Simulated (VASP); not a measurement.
GaWS2N (an interface model): relaxation of the atoms with PBEsol+D3(BJ)

System: GaWS2N (an interface model).

```
S W Ga N
1.0
     3.12363    0.00000    0.00000
    -1.56182    2.70514    0.00000
     0.00000    0.00000   21.34000
S W Ga N
2 1 1 1
Cartesian
  1.5618 0.9017 7.5000
  1.5618 0.9017 10.6400
  0.0000 1.8034 9.0700
  0.0000 1.8034 13.8400
  0.0000 0.0000 13.8400
```

```
Program                   : VASP 6.6.1
Task                      : relaxation of the atoms
Functional                : PBEsol
Dispersion                : D3(BJ)
Potentials or basis       : VASP PAW PBE potentials, release 64 (S, W_sv, Ga_d, N)
Cutoff                    : 520 eV
k mesh                    : 12 × 12 × 1
Occupations               : gaussian, width 0.04 eV
Spin                      : no spin polarisation
Dipole correction         : yes
Atoms held fixed (from 0) : [0, 3]
Further INCAR settings    : ALGO = Normal; EDIFF = 1e-07; IBRION = 2; EDIFFG = -0.006; NSW = 90
```

```json
{"Energy gained by relaxing": "2.9 meV/atom", "Ionic steps": "34", "Band gap on the k mesh": "1.86 eV (least direct gap 1.87 eV)", "Dispersion energy per atom": "-0.240 eV"}
```

Step by step:
| step | energy change (eV) | largest force on free atoms (eV/Å) | pressure (GPa) |
| --- | --- | --- | --- |
| 1 | 0.0000 | 0.1433 | 1.08 |
| 2 | -0.0015 | 0.1134 | 0.93 |
| 3 | -0.0019 | 0.1394 | 0.81 |
| 4 | -0.0029 | 0.0996 | 0.84 |
| 5 | -0.0031 | 0.1779 | 0.85 |
| 6 | -0.0037 | 0.1131 | 0.90 |
| 7 | -0.0042 | 0.1089 | 0.97 |
| 8 | -0.0046 | 0.1072 | 0.98 |
| 9 | -0.0058 | 0.1027 | 1.00 |
| 10 | -0.0080 | 0.0931 | 1.04 |
| 11 | -0.0114 | 0.0843 | 1.13 |
| 12 | -0.0136 | 0.2020 | 1.33 |
| 13 | -0.0142 | 0.1124 | 1.29 |
| 14 | -0.0142 | 0.0700 | 1.27 |
| 15 | -0.0142 | 0.0690 | 1.27 |
| 16 | -0.0144 | 0.0531 | 1.24 |
| 17 | -0.0145 | 0.0478 | 1.15 |
| 18 | -0.0145 | 0.0367 | 1.17 |
| 19 | -0.0145 | 0.0178 | 1.15 |
| 20 | -0.0145 | 0.0169 | 1.15 |
| 21 | -0.0146 | 0.0148 | 1.15 |
| 22 | -0.0146 | 0.0150 | 1.17 |
| 23 | -0.0146 | 0.0246 | 1.19 |
| 24 | -0.0146 | 0.0163 | 1.18 |
| 25 | -0.0146 | 0.0154 | 1.17 |
| 26 | -0.0146 | 0.0181 | 1.17 |
| 27 | -0.0146 | 0.0128 | 1.16 |
| 28 | -0.0146 | 0.0165 | 1.14 |
| 29 | -0.0146 | 0.0199 | 1.13 |
| 30 | -0.0147 | 0.0166 | 1.13 |
| 31 | -0.0147 | 0.0138 | 1.13 |
| 32 | -0.0147 | 0.0260 | 1.14 |
| 33 | -0.0147 | 0.0200 | 1.14 |
| 34 | -0.0147 | 0.0040 | 1.14 |

Final structure:
```
S W Ga N
1.0
     3.12363    0.00000    0.00000
    -1.56182    2.70514    0.00000
     0.00000    0.00000   21.34000
S W Ga N
2 1 1 1
Direct
  0.66667 0.33333 0.35572
  0.66667 0.33333 0.50311
  0.33333 0.66667 0.42946
  0.33333 0.66667 0.64118
  0.00000 0.00000 0.64270
```

Levels at points of the mesh, in eV from the valence-band top:
```tsv
k point	band 19	band 20	band 21	band 22	band 23	band 24	band 25	band 26
(0.00, 0.00, 0.00)	-1.70	-0.27	-0.22	-0.22	2.86	2.86	3.01	3.01
(0.50, 0.00, 0.00)	-2.26	-1.32	-1.22	-0.48	2.94	3.25	3.57	4.69
```

It took 14 min on 1 thread of Intel(R) Xeon(R) 6975P-C (Granite Rapids), with other jobs on the host, peak memory 0.38 GiB.

Caveat: the PAW data sets were made with another functional, which shifts forces and pressure a little; spin-orbit coupling is left out, which moves the levels of the heavy elements.
